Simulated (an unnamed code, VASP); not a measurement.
## CsCl: VASP beside the unnamed code

Contents of POSCAR:

```
CsCl
1.0
    0.0000000000      3.5100000000      3.5100000000
    3.5100000000      0.0000000000      3.5100000000
    3.5100000000      3.5100000000      0.0000000000
Cs Cl
1 1
Direct
    0.0000000000      0.0000000000      0.0000000000
    0.5000000000      0.5000000000      0.5000000000
```

File INCAR.step1:

```
PREC = Accurate
ENCUT = 550
ISMEAR = 0
SIGMA = 0.1
LREAL = F
LASPH = T
NELM = 120
NBANDS = 15
GGA = PE
ALGO = Normal
EDIFF = 1E-5
LWAVE = T
LCHARG = F
GGA_COMPAT = F
```

Contents of INCAR.step2:

```
PREC = Accurate
ENCUT = 550
EDIFF = 1E-6
ISMEAR = 0
SIGMA = 0.1
LREAL = F
LASPH = T
NELM = 120
ALGO = Normal
ISIF = 2
LWAVE = F
LCHARG = F
METAGGA = R2SCAN
LMIXTAU = T
NBANDS = 15
ISTART = 1
GGA_COMPAT = F
```

KPOINTS

```
Automatic mesh
0
Gamma
  4 4 4
```

Input for the unnamed code:

```yaml
crystal:
  lattice:
    - [0.0, 3.51, 3.51]
    - [3.51, 0.0, 3.51]
    - [3.51, 3.51, 0.0]
  atoms:
    - { symbol: Cs, position: [0.0, 0.0, 0.0] }
    - { symbol: Cl, position: [0.5, 0.5, 0.5] }
basis:
  ecutwfc: 500
kpoints:
  mp_grid: { grid: [4, 4, 4] }
hamiltonian:
  xc: r2scan
scf:
  occupations: { method: gaussian, width: 0.1 }
output:
  forces: true
  stress: true
  eigenvalues: true
```

Alike in both runs: task single point; functional r2SCAN; k mesh 4 × 4 × 4; occupations gaussian, width 0.1 eV; no spin polarisation.

|  | VASP | unnamed code |
| --- | --- | --- |
| version | VASP 6.6.1 | unnamed code |
| potentials or method | VASP PAW PBE potentials, release 64 (Cs_sv, Cl), cutoff 550 eV | scalar-relativistic, plane waves, PAW |
| valence electrons in the cell | 16 | 16 |

|  | VASP | unnamed code | unnamed code less VASP |
| --- | --- | --- | --- |
| gap on the k mesh at the Fermi level (eV) | 5.45 | 5.47 | +0.013 |
| least direct gap on the mesh (eV) | 5.47 | 5.49 | +0.016 |
| pressure (GPa) | -0.1 | -0.1 | -0.02 |

VASP's potentials were made for PBE, not for r2SCAN. The functional is the same, so the differences come from potentials, cutoffs and numerics.

Neither program's run includes spin-orbit coupling.

How long it took:

|  | VASP | unnamed code |
| --- | --- | --- |
| wall time | not given | 3 s |
| run on | 1 core | 1 thread |
| processor | Intel Xeon 8259CL | Arm Neoverse V1 |
| launch command | `mpirun -np 1 vasp_std > vasp.out` | `dft run input.yaml --threads 1 --pin off --max-ram 2560MiB --backend cpu --events-out ev --progress --plain --runs-dir out` |

Each time is that of a single run on a shared host, so it is rough. A run may also have computed things that aren't shown. The unnamed code was a development build. These times show the scale of the cost.
